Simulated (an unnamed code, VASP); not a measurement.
FeHPt2 in VASP and in the unnamed code

INCAR

```
ALGO = Normal
EDIFF = 1E-6
ENCUT = 520
GGA = PE
ISIF = 2
ISMEAR = 0
ISPIN = 2
ISYM = 0
LASPH = True
LCHARG = False
LMAXMIX = 4
LORBIT = 11
LREAL = False
LWAVE = False
MAGMOM = 4 -4 0 0 0 0 0 0
NBANDS = 43
NELM = 150
PREC = Accurate
SIGMA = 0.0123
```

File KPOINTS:

```
k-points
0
Gamma
  4 5 5
```

Contents of POSCAR:

```
FeHPt2
1.0
   -4.3225039100      0.0000000000      0.0000000000
    0.0000000000      0.0000000000      3.4177931700
    0.0000000000      6.9249407000      1.7088970800
Fe Pt H
2 4 2
Direct
    0.7500000000      0.1900000000      0.6200000000
    0.2500000000      0.8100000000      0.3800000000
    0.7500000000      0.8100000000      0.3800000000
    0.2500000000      0.1900000000      0.6200000000
    0.7500000000      0.5770000000      0.8460000000
    0.2500000000      0.4230000000      0.1540000000
    0.0000000000      0.0000000000      0.0000000000
    0.5000000000      0.0000000000      0.0000000000
```

Input for the unnamed code:

```yaml
crystal:
  lattice:
    - [-4.32250391, 0.0, 0.0]
    - [0.0, 0.0, 3.41779317]
    - [0.0, 6.9249407, 1.70889708]
  atoms:
    - { symbol: Fe, position: [0.75, 0.19, 0.62], spin: 4.0 }
    - { symbol: Fe, position: [0.25, 0.81, 0.38], spin: -4.0 }
    - { symbol: Pt, position: [0.75, 0.81, 0.38] }
    - { symbol: Pt, position: [0.25, 0.19, 0.62] }
    - { symbol: Pt, position: [0.75, 0.577, 0.846] }
    - { symbol: Pt, position: [0.25, 0.423, 0.154] }
    - { symbol: H, position: [0.0, 0.0, 0.0] }
    - { symbol: H, position: [0.5, 0.0, 0.0] }
  symmetry: { detect: false, time_reversal: true }
kpoints:
  mp_grid: { grid: [4, 5, 5], shift: [0, 0, 0] }
  band_path:
    path:
      - [0.0, 0.0, 0.0]
      - [0.0, 0.0, 0.5]
      - [0.0, -0.46955125, 0.26522437]
      - [0.0, -0.53044875, -0.26522437]
      - [0.0, 0.0, 0.0]
      - [-0.5, 0.0, 0.0]
      - [-0.5, -0.53044875, -0.26522437]
      - [-0.5, -0.46955125, 0.26522437]
      - [-0.5, 0.0, 0.5]
      - [0.0, 0.0, 0.5]
      - [0.0, 0.0, 0.0]
    npoints: 6
magnetization:
  spin_polarized: true
scf:
  occupations: { method: gaussian, width: 0.0123 }
  lower_state_search: "off"
  max_iter: 200
hamiltonian:
  pseudopotentials: { kind: paw }
  xc: pbe
basis:
  ecutwfc: 420
  fft_grid_basis: typed
output:
  forces: true
  stress: true
  eigenvalues: true
  bader: true
  populations: true
  elf: true
  write_potential: true
  volumetric_format: npy
  dos:
    e_range: [-12, 8]
    de: 0.05
    projected: { site_lists: { Fe: [Fe], H: [H], Pt: [Pt] } }
checkpoint:
  read: saved_state
```

Alike in both runs: task single point; functional PBE; k mesh 4 × 5 × 5; occupations gaussian, width 0.0123 eV; collinear spin.

```csv
,VASP,unnamed code
version,VASP 6.6.1,unnamed code
potentials or method,"VASP PAW PBE potentials, release 64 (Fe, Pt, H)",PAW plane waves
plane-wave cutoff (eV),520,420
valence electrons in the cell,58,106
```

VASP gave:

```
pressure (GPa)                                                : 24.5
traceless stress, the component that is largest in VASP (GPa) : 29.24
rms of the force components (eV/Å)                            : 1.151
net moment per atom (μB)                                      : 0.00
size of the moment on the site where the two differ most (μB) : 2.21
```

**Question.** What did the unnamed code give for the same quantities?

**Answer.** Pressure (GPa): 25.5; traceless stress, the component that is largest in VASP (GPa): 30.22; rms of the force components (eV/Å): 1.162; net moment per atom (μB): 0.00; size of the moment on the site where the two differ most (μB): 2.15.

Site moments also hang on the region over which each program counts them. Atom by atom the forces differ by 0.013 eV/Å (rms over components). VASP's potentials hold 58 valence electrons a cell and the unnamed code's 106, so a difference there can come from the potentials and not from the codes.

The k mesh is coarse, so the values compare programs but aren't converged. Spin-orbit coupling is off throughout.
